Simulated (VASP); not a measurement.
Wanted: the native input for a VASP 6.6.1 run.

```
Task                   : single point
Functional             : PBE
Potentials or basis    : VASP PAW PBE potentials, release 64 (Al, Ni)
Cutoff                 : 520 eV
k mesh                 : 8 × 6 × 2
Occupations            : gaussian, width 0.2 eV
Spin                   : collinear spin, ferromagnetic start
Starting moments       : [0.0, 0.0, -0.66, -0.66, -0.2, -0.2, -0.2, -0.2, -0.66, -0.66, -0.77, -0.77] μB
Dipole correction      : no
Further INCAR settings : ALGO = Normal; EDIFF = 1e-06; NBANDS = 69
```

The structure of AlNi5 lies in POSCAR:

```
AlNi5
1.0
    2.5700213218      0.0000000000      0.0000000000
    0.0000000001      4.4514075059      0.0000000000
    0.0000000000      0.0000000000     11.9620265274
Al Ni
2 10
Direct
    1.0000000000      0.0000000000      0.0000000000
    0.5000000000      0.5000000000      0.0000000000
    0.5000000000      0.1666666667      0.6658763964
    1.0000000000      0.6666666667      0.6658763964
    1.0000000000      0.3333333333      0.8356735376
    0.5000000000      0.8333333333      0.8356735376
    0.5000000000      0.1666666667      0.1643264624
    1.0000000000      0.6666666667      0.1643264624
    1.0000000000      0.3333333333      0.3341236036
    0.5000000000      0.8333333333      0.3341236036
    1.0000000000      0.0000000000      0.5000000000
    0.5000000000      0.5000000000      0.5000000000
```

These files were run (other wordings do the same):

INCAR

```
SYSTEM = AlNi5
ALGO = Normal
EDIFF = 1E-6
ENCUT = 520
GGA = PE
ISIF = 2
ISMEAR = 0
ISPIN = 2
KPAR = 4
LASPH = .True.
LCHARG = .True.
LMAXMIX = 4
LORBIT = 11
LREAL = .False.
LVHAR = .True.
LWAVE = .False.
MAGMOM = 0 0 -0.66 -0.66 -0.2 -0.2 -0.2 -0.2 -0.66 -0.66 -0.77 -0.77
NBANDS = 69
NELM = 150
PREC = Accurate
SIGMA = 0.2
```

KPOINTS

```
k-points
0
Gamma
  8 6 2
  0 0 0
```

Potentials or basis: VASP PAW PBE potentials, release 64 (Al, Ni).

Launch:

```bash
$ cat potpaw_PBE.64/Al/POTCAR potpaw_PBE.64/Ni/POTCAR > POTCAR
$ mpirun -np 4 vasp_std > vasp.out
```

It gave:

```
Pressure                                              : 0.5 GPa
Largest force                                         : 0.017 eV/Å
Net moment                                            : -4.18 μB per cell
Site moments                                          : Al +0.00; Ni -0.57, -0.18, -0.66 (each value once) μB
Valence electrons inside the program's atomic spheres : Al 0.88; Ni 9.23, 9.36, 9.24 (each value once)
```

Run time: 6 min on 4 MPI ranks on Intel(R) Xeon(R) Platinum 8488C (Sapphire Rapids), with other jobs on the host, peak memory 0.63 GiB a rank.
